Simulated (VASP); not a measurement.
# Fe (Fd-3m) in VASP: notebook, part 2 of 2

VASP 6.6.1. The steps go on from the part before.

## (3) Single point, PBEsol, collinear spin, ferromagnetic start (12.76 Å³/atom)

This run uses another cell than the first one, of 12.76 Å³/atom.

Contents of INCAR:

```
PREC     = Accurate       # precision mode
ENCUT    = 520            # plane-wave cutoff, eV
EDIFF    = 1E-7           # SCF threshold, eV
ISMEAR   = -1             # smearing method
SIGMA    = 0.08           # smearing width, eV
LREAL    = False          # projectors in reciprocal space
LASPH    = True           # aspherical terms in the spheres
NELM     = 150            # most SCF steps
ALGO     = Normal         # electronic algorithm
ISIF     = 2              # what is computed and relaxed
LWAVE    = False          # write WAVECAR
LCHARG   = True           # write CHGCAR
ISPIN    = 2              # spin polarisation
MAGMOM   = 2.5 2.5        # initial moments
LORBIT   = 11             # projections on sites
LMAXMIX  = 4              # l up to which the mixer works
GGA      = PS             # functional
LELF     = True           # ELF
LVHAR    = True         
NBANDS   = 19             # bands
```

Contents of KPOINTS:

```
Automatic mesh
0
Gamma
  15 15 15
```

Contents of POSCAR:

```
Fe
1.0
    0.0000000000      2.3369989761      2.3369989761
    2.3369989761      0.0000000000      2.3369989761
    2.3369989761      2.3369989761      0.0000000000
Fe
2
Direct
   -0.1250000000     -0.1250000000     -0.1250000000
    0.1250000000      0.1250000000      0.1250000000
```

Potentials or basis: VASP PAW PBE potentials, release 64 (Fe).

Run with:

```console
$ cat potpaw_PBE.64/Fe/POTCAR > POTCAR
$ mpirun -np 1 vasp_std > vasp.out
```

OUTCAR:

```text
PREC = Accurate
   ENCUT = 520
   EDIFF = 1E-7
   ISMEAR = -1
   LREAL = False
   LASPH = True
   NELM = 150
   ISIF = 2
   ISPIN = 2
   LORBIT = 11
   GGA = PS

 ion  position               nearest neighbor table
   1  0.875  0.875  0.875-   2 2.02   2 2.02   2 2.02   2 2.02
   2  0.125  0.125  0.125-   1 2.02   1 2.02   1 2.02   1 2.02

  LATTYP: Found a face centered cubic cell.
 ALAT       =     4.6739979522

  Lattice vectors:

 A1 = (   0.0000000000,   2.3369989761,   2.3369989761)
 A2 = (   2.3369989761,   0.0000000000,   2.3369989761)
 A3 = (   2.3369989761,   2.3369989761,   0.0000000000)

Analysis of symmetry for initial positions (statically):
=====================================================================
 Subroutine PRICEL returns:
 Original cell was already a primitive cell.

 Routine SETGRP: Setting up the symmetry group for a
 face centered cubic supercell.

 Subroutine GETGRP returns: Found 48 space group operations
 (whereof 12 operations were pure point group operations)
 out of a pool of 48 trial point group operations.

The static configuration has the point symmetry D_3d.
 The point group associated with its full space group is O_h .

Analysis of symmetry for dynamics (positions and initial velocities):
=====================================================================
 Subroutine PRICEL returns:
 Original cell was already a primitive cell.

 Routine SETGRP: Setting up the symmetry group for a
 face centered cubic supercell.

 Subroutine GETGRP returns: Found 48 space group operations
 (whereof 12 operations were pure point group operations)
 out of a pool of 48 trial point group operations.

The dynamic configuration has the point symmetry D_3d.
 The point group associated with its full space group is O_h .

Analysis of structural, dynamic, and magnetic symmetry:
=====================================================================
 Subroutine PRICEL returns:
 Original cell was already a primitive cell.
[... 145 lines left out ...]
   NGX = 13   NGY = 13   NGZ = 13

 number of electron      16.0000003 magnetization       0.0013672

 number of electron      16.0000003 magnetization      -0.0000065

 Free energy of the ion-electron system (eV)
  ---------------------------------------------------
  ext. energy  EPLUGINS =         0.00000000
  ---------------------------------------------------
  free energy    TOTEN  =       -15.25432953 eV

  energy without entropy =      -15.20889106  energy(sigma->0) =      -15.23161030

 E-fermi :   4.5578     XC(G=0): -12.3444

 val. band max:        4.5528166348   @ k =   0.4667   0.3333   0.1333
 cond. band min:       4.5631421968   @ k =   0.3333   0.1333   0.0667
 fundamental gap:      0.0103255620
 Fermi energy:         4.5578196955

 spin component 1

 k-point     1 :       0.0000    0.0000    0.0000
  band No.  band energies     occupation
      1      -2.7527      1.00000
      2       1.2853      1.00000
      3       1.2853      1.00000
      4       1.7499      1.00000
      5       1.7499      1.00000
      6       1.7499      1.00000
[... 517 lines left out ...]
     18      24.2784      0.00000
     19      25.8765      0.00000

 [... further k-points ...]

 spin component 2

 k-point     1 :       0.0000    0.0000    0.0000
  band No.  band energies     occupation
      1      -2.7528      1.00000
      2       1.2853      1.00000
      3       1.2853      1.00000
      4       1.7499      1.00000
      5       1.7499      1.00000
      6       1.7499      1.00000
[... 517 lines left out ...]
     18      24.2784      0.00000
     19      25.8765      0.00000

 [... further k-points ...]
[... 5 lines left out ...]
  --------------------------------------------------------------------------------------
  -------------------------------------------------------------------------------------
  Total        2.3210428      2.3210428      2.3210428      0.0000000     -0.0000000      0.0000000
  in kB      145.6760530    145.6760530    145.6760530      0.0000000     -0.0000000      0.0000000
  external PRESSURE =     145.6760530 kB  Pullay stress =       0.0000000 kB

 VOLUME and BASIS-vectors are now :
 -----------------------------------------------------------------------------
  energy-cutoff  :      520.00
  volume of cell :       25.53
      direct lattice vectors                 reciprocal lattice vectors
     0.000000000  2.336998976  2.336998976    -0.213949602  0.213949602  0.213949602
     2.336998976  0.000000000  2.336998976     0.213949602 -0.213949602  0.213949602
     2.336998976  2.336998976  0.000000000     0.213949602  0.213949602 -0.213949602

 POSITION                                       TOTAL-FORCE (eV/Angst)
 -----------------------------------------------------------------------------------
      4.08975      4.08975      4.08975         0.000000     -0.000000     -0.000000
      0.58425      0.58425      0.58425        -0.000000      0.000000      0.000000
 -----------------------------------------------------------------------------------
    total drift:                                0.000000     -0.000000     -0.000000

  FREE ENERGIE OF THE ION-ELECTRON SYSTEM (eV)
  ---------------------------------------------------
  free  energy   TOTEN  =       -15.2543295322 eV

  energy  without entropy=      -15.2088910640  energy(sigma->0) =      -15.23161030

 total charge

# of ion       s       p       d       tot
------------------------------------------
    1        0.636   0.519   6.594   7.749
    2        0.636   0.519   6.594   7.749
--------------------------------------------------
tot          1.272   1.038  13.188  15.498

 magnetization (x)

# of ion       s       p       d       tot
------------------------------------------
    1       -0.000  -0.000   0.000   0.000
    2       -0.000  -0.000   0.000   0.000
--------------------------------------------------
tot         -0.000  -0.000   0.000   0.000
```

OSZICAR:

```text
N       E                     dE             d eps       ncg     rms          rms(c)
DAV:   1     0.856422805370E+02    0.85642E+02   -0.69730E+03  9360   0.105E+03
DAV:   2    -0.115519507463E+02   -0.97194E+02   -0.85130E+02  9141   0.204E+02
DAV:   3    -0.154085091947E+02   -0.38566E+01   -0.36957E+01 10109   0.531E+01
DAV:   4    -0.154433233889E+02   -0.34814E-01   -0.34797E-01 10355   0.477E+00
DAV:   5    -0.154437533066E+02   -0.42992E-03   -0.42991E-03 10215   0.497E-01    0.178E+01
DAV:   6    -0.153696983111E+02    0.74055E-01   -0.47307E+00 10809   0.420E+01    0.242E+00
DAV:   7    -0.152704391798E+02    0.99259E-01   -0.46069E-01 11032   0.131E+01    0.239E+00
DAV:   8    -0.152593415498E+02    0.11098E-01   -0.15475E-02 12020   0.208E+00    0.879E-01
DAV:   9    -0.152551755150E+02    0.41660E-02   -0.18700E-03 12204   0.434E-01    0.327E-01
DAV:  10    -0.152541824423E+02    0.99307E-03   -0.32240E-04 10492   0.156E-01    0.152E-01
DAV:  11    -0.152543331020E+02   -0.15066E-03   -0.11152E-04 12364   0.201E-01    0.382E-02
DAV:  12    -0.152543305918E+02    0.25102E-05   -0.73660E-06 11189   0.329E-02    0.874E-03
DAV:  13    -0.152543302402E+02    0.35159E-06   -0.41414E-07 10618   0.111E-02    0.655E-03
DAV:  14    -0.152543295582E+02    0.68207E-06   -0.81154E-08  6735   0.549E-03    0.589E-04
DAV:  15    -0.152543295322E+02    0.25945E-07   -0.30873E-08  5248   0.150E-03
   1 F= -.15254330E+02 E0= -.15231610E+02  d E =-.454385E-01  mag=     0.0000
```

stdout:

```text
POSCAR found type information on POSCAR Fe
 POSCAR found :  1 types and       2 ions
 scaLAPACK will be used
 -----------------------------------------------------------------------------
|                                                                             |
|                                                                             |
|     You enforced a specific xc type in the INCAR file but a different       |
|     I HOPE YOU KNOW WHAT YOU ARE DOING!                                     |
|                                                                             |
 -----------------------------------------------------------------------------

 LDA part: xc-table for (Slater+PW92), standard interpolation
 POSCAR, INCAR and KPOINTS ok, starting setup
 FFT: planning ... GRIDC
 FFT: planning ... GRID_SOFT
 FFT: planning ... GRID
 WAVECAR not read
 entering main loop
```

Wall time 69 s (1 thread of Intel Xeon 6975P-C (Granite Rapids), shared host); peak memory 0.22 GiB.

Results:

| Item | Value |
| --- | --- |
| Free energy | -15.2543 eV |
| Pressure | 14.6 GPa |
| Band gap on the k mesh | zero (filled and empty bands overlap) |
| Net moment | 0.00 μB per cell |
| Valence electrons inside the program's atomic spheres | Fe 7.75 |

Caveat: the cell stands under pressure; the PAW data sets were made with another functional, which shifts forces and pressure a little.

## (4) Single point, PBEsol, collinear spin, ferromagnetic start (12.76 Å³/atom)

This run uses another cell than the first one, of 12.76 Å³/atom.

Contents of INCAR:

```
SYSTEM = Fe
PREC     = Accurate       ! precision mode
ENCUT    = 520            ! plane-wave cutoff, eV
EDIFF    = 1E-7           ! SCF threshold, eV
ISMEAR   = -1             ! smearing method
SIGMA    = 0.08           ! smearing width, eV
LREAL    = .False.        ! projectors in reciprocal space
LASPH    = .True.         ! aspherical terms in the spheres
NELM     = 150            ! most SCF steps
ALGO     = Normal         ! electronic algorithm
ISIF     = 2              ! what is computed and relaxed
LWAVE    = .False.        ! write WAVECAR
LCHARG   = .False.        ! write CHGCAR
ISPIN    = 2              ! spin polarisation
MAGMOM   = 2.5 2.5        ! initial moments
LORBIT   = 11             ! projections on sites
LMAXMIX  = 4              ! l up to which the mixer works
GGA      = PS             ! functional
NBANDS   = 19             ! bands
```

Contents of KPOINTS:

```
Automatic mesh
0
Gamma
  15 15 15
  0 0 0
```

POSCAR is that of step 3.

Potentials or basis: VASP PAW PBE potentials, release 64 (Fe).

Run with:

```console
$ cat potpaw_PBE.64/Fe/POTCAR > POTCAR
$ mpirun -np 1 vasp_std > vasp.out
```

OUTCAR:

```text
SYSTEM = Fe
   PREC = Accurate
   ENCUT = 520
   EDIFF = 1E-7
   ISMEAR = -1
   LREAL = .False.
   LASPH = .True.
   NELM = 150
   ISIF = 2
   ISPIN = 2
   LORBIT = 11
   GGA = PS

 ion  position               nearest neighbor table
   1  0.875  0.875  0.875-   2 2.02   2 2.02   2 2.02   2 2.02
   2  0.125  0.125  0.125-   1 2.02   1 2.02   1 2.02   1 2.02

  LATTYP: Found a face centered cubic cell.
 ALAT       =     4.6739979522

  Lattice vectors:

 A1 = (   0.0000000000,   2.3369989761,   2.3369989761)
 A2 = (   2.3369989761,   0.0000000000,   2.3369989761)
 A3 = (   2.3369989761,   2.3369989761,   0.0000000000)

Analysis of symmetry for initial positions (statically):
=====================================================================
 Subroutine PRICEL returns:
 Original cell was already a primitive cell.

 Routine SETGRP: Setting up the symmetry group for a
 face centered cubic supercell.

 Subroutine GETGRP returns: Found 48 space group operations
 (whereof 12 operations were pure point group operations)
 out of a pool of 48 trial point group operations.

The static configuration has the point symmetry D_3d.
 The point group associated with its full space group is O_h .

Analysis of symmetry for dynamics (positions and initial velocities):
=====================================================================
 Subroutine PRICEL returns:
 Original cell was already a primitive cell.

 Routine SETGRP: Setting up the symmetry group for a
 face centered cubic supercell.

 Subroutine GETGRP returns: Found 48 space group operations
 (whereof 12 operations were pure point group operations)
 out of a pool of 48 trial point group operations.

The dynamic configuration has the point symmetry D_3d.
 The point group associated with its full space group is O_h .

Analysis of structural, dynamic, and magnetic symmetry:
=====================================================================
 Subroutine PRICEL returns:
 Original cell was already a primitive cell.

 Routine SETGRP: Setting up the symmetry group for a
 face centered cubic supercell.

[... 146 lines left out ...]

 Free energy of the ion-electron system (eV)
  ---------------------------------------------------
  ext. energy  EPLUGINS =         0.00000000
  ---------------------------------------------------
  free energy    TOTEN  =       -15.25432953 eV

  energy without entropy =      -15.20889106  energy(sigma->0) =      -15.23161030

 E-fermi :   4.5578     XC(G=0): -12.3444

 val. band max:        4.5528166348   @ k =   0.4667   0.3333   0.1333
 cond. band min:       4.5631421968   @ k =   0.3333   0.1333   0.0667
 fundamental gap:      0.0103255620
 Fermi energy:         4.5578196955

 spin component 1

 k-point     1 :       0.0000    0.0000    0.0000
  band No.  band energies     occupation
      1      -2.7527      1.00000
      2       1.2853      1.00000
      3       1.2853      1.00000
      4       1.7499      1.00000
      5       1.7499      1.00000
      6       1.7499      1.00000
[... 517 lines left out ...]
     18      24.2784      0.00000
     19      25.8765      0.00000

 [... further k-points ...]

 spin component 2

 k-point     1 :       0.0000    0.0000    0.0000
  band No.  band energies     occupation
      1      -2.7528      1.00000
      2       1.2853      1.00000
      3       1.2853      1.00000
      4       1.7499      1.00000
      5       1.7499      1.00000
      6       1.7499      1.00000
[... 517 lines left out ...]
     18      24.2784      0.00000
     19      25.8765      0.00000

 [... further k-points ...]
[... 5 lines left out ...]
  --------------------------------------------------------------------------------------
  -------------------------------------------------------------------------------------
  Total        2.3210428      2.3210428      2.3210428      0.0000000     -0.0000000      0.0000000
  in kB      145.6760530    145.6760530    145.6760530      0.0000000     -0.0000000      0.0000000
  external PRESSURE =     145.6760530 kB  Pullay stress =       0.0000000 kB

 VOLUME and BASIS-vectors are now :
 -----------------------------------------------------------------------------
  energy-cutoff  :      520.00
  volume of cell :       25.53
      direct lattice vectors                 reciprocal lattice vectors
     0.000000000  2.336998976  2.336998976    -0.213949602  0.213949602  0.213949602
     2.336998976  0.000000000  2.336998976     0.213949602 -0.213949602  0.213949602
     2.336998976  2.336998976  0.000000000     0.213949602  0.213949602 -0.213949602

 POSITION                                       TOTAL-FORCE (eV/Angst)
 -----------------------------------------------------------------------------------
      4.08975      4.08975      4.08975         0.000000     -0.000000     -0.000000
      0.58425      0.58425      0.58425        -0.000000      0.000000      0.000000
 -----------------------------------------------------------------------------------
    total drift:                                0.000000     -0.000000     -0.000000

  FREE ENERGIE OF THE ION-ELECTRON SYSTEM (eV)
  ---------------------------------------------------
  free  energy   TOTEN  =       -15.2543295322 eV

  energy  without entropy=      -15.2088910640  energy(sigma->0) =      -15.23161030

 total charge

# of ion       s       p       d       tot
------------------------------------------
    1        0.636   0.519   6.594   7.749
    2        0.636   0.519   6.594   7.749
--------------------------------------------------
tot          1.272   1.038  13.188  15.498

 magnetization (x)

# of ion       s       p       d       tot
------------------------------------------
    1       -0.000  -0.000   0.000   0.000
    2       -0.000  -0.000   0.000   0.000
--------------------------------------------------
tot         -0.000  -0.000   0.000   0.000
```

OSZICAR:

```text
N       E                     dE             d eps       ncg     rms          rms(c)
DAV:   1     0.856422805370E+02    0.85642E+02   -0.69730E+03  9360   0.105E+03
DAV:   2    -0.115519507463E+02   -0.97194E+02   -0.85130E+02  9141   0.204E+02
DAV:   3    -0.154085091947E+02   -0.38566E+01   -0.36957E+01 10109   0.531E+01
DAV:   4    -0.154433233889E+02   -0.34814E-01   -0.34797E-01 10355   0.477E+00
DAV:   5    -0.154437533066E+02   -0.42992E-03   -0.42991E-03 10215   0.497E-01    0.178E+01
DAV:   6    -0.153696983111E+02    0.74055E-01   -0.47307E+00 10809   0.420E+01    0.242E+00
DAV:   7    -0.152704391798E+02    0.99259E-01   -0.46069E-01 11032   0.131E+01    0.239E+00
DAV:   8    -0.152593415498E+02    0.11098E-01   -0.15475E-02 12020   0.208E+00    0.879E-01
DAV:   9    -0.152551755150E+02    0.41660E-02   -0.18700E-03 12204   0.434E-01    0.327E-01
DAV:  10    -0.152541824423E+02    0.99307E-03   -0.32240E-04 10492   0.156E-01    0.152E-01
DAV:  11    -0.152543331020E+02   -0.15066E-03   -0.11152E-04 12364   0.201E-01    0.382E-02
DAV:  12    -0.152543305918E+02    0.25102E-05   -0.73660E-06 11189   0.329E-02    0.874E-03
DAV:  13    -0.152543302402E+02    0.35159E-06   -0.41414E-07 10618   0.111E-02    0.655E-03
DAV:  14    -0.152543295582E+02    0.68207E-06   -0.81154E-08  6735   0.549E-03    0.589E-04
DAV:  15    -0.152543295322E+02    0.25945E-07   -0.30873E-08  5248   0.150E-03
   1 F= -.15254330E+02 E0= -.15231610E+02  d E =-.454385E-01  mag=     0.0000
```

Run time: 68 s. Hardware: 1 thread of Intel Xeon 6975P-C (Granite Rapids), shared host; peak memory 0.23 GiB.

What came out:

- Free energy: -15.2543 eV
- Pressure: 14.6 GPa
- Band gap on the k mesh: zero (filled and empty bands overlap)
- Net moment: 0.00 μB per cell
- Valence electrons inside the program's atomic spheres: Fe 7.75

Caveat: the cell stands under pressure; the PAW data sets were made with another functional, which shifts forces and pressure a little.
